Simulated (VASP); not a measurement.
A run of VASP 6.6.1 is set up as follows.

Contents of INCAR:

```
SYSTEM = Cd
PREC = Accurate
ENCUT = 600
EDIFF = 1E-6
ISMEAR = 1
SIGMA = 0.1
LREAL = .FALSE.
LASPH = .TRUE.
NELM = 60
ALGO = Normal
ISIF = 3
LWAVE = .FALSE.
LCHARG = .FALSE.
IBRION = 2
NSW = 80
EDIFFG = -0.02
```

File KPOINTS:

```
Automatic mesh
0
G
  17 17 8
  0 0 0
```

Contents of POSCAR:

```
Cd
1.0
    2.9788700000      0.0000000000      0.0000000000
   -1.4894350000      2.5797770900      0.0000000000
    0.0000000000      0.0000000000      5.6176500000
Cd
2
Direct
    0.3333333333      0.6666666667      0.2500000000
    0.6666666667      0.3333333333      0.7500000000
```

Potentials or basis: VASP PAW LDA potentials, release 64 (Cd).

The run is started by

```console
$ cat potpaw_LDA.64/Cd/POTCAR > POTCAR
$ mpirun -np 1 vasp_std > vasp.out
```

(1) Estimate the band gap on the k mesh.

(2) Predict the relaxed volume.

(3) What does it give for the relaxed cell?

Answers

(1) zero (bands 12 and 13 overlap by 4.33 eV).

(2) 20.18 Å³/atom.

(3) a = 2.919 Å, b = 2.919 Å, c = 5.470 Å, α = 90.00°, β = 90.00°, γ = 120.00°.

Time and hardware: the LDA cell relaxation behind this (2 atoms in its input) took 5.1 min on one MPI rank of virtual AMD Turin. The host was shared with other jobs, which can slow a run.
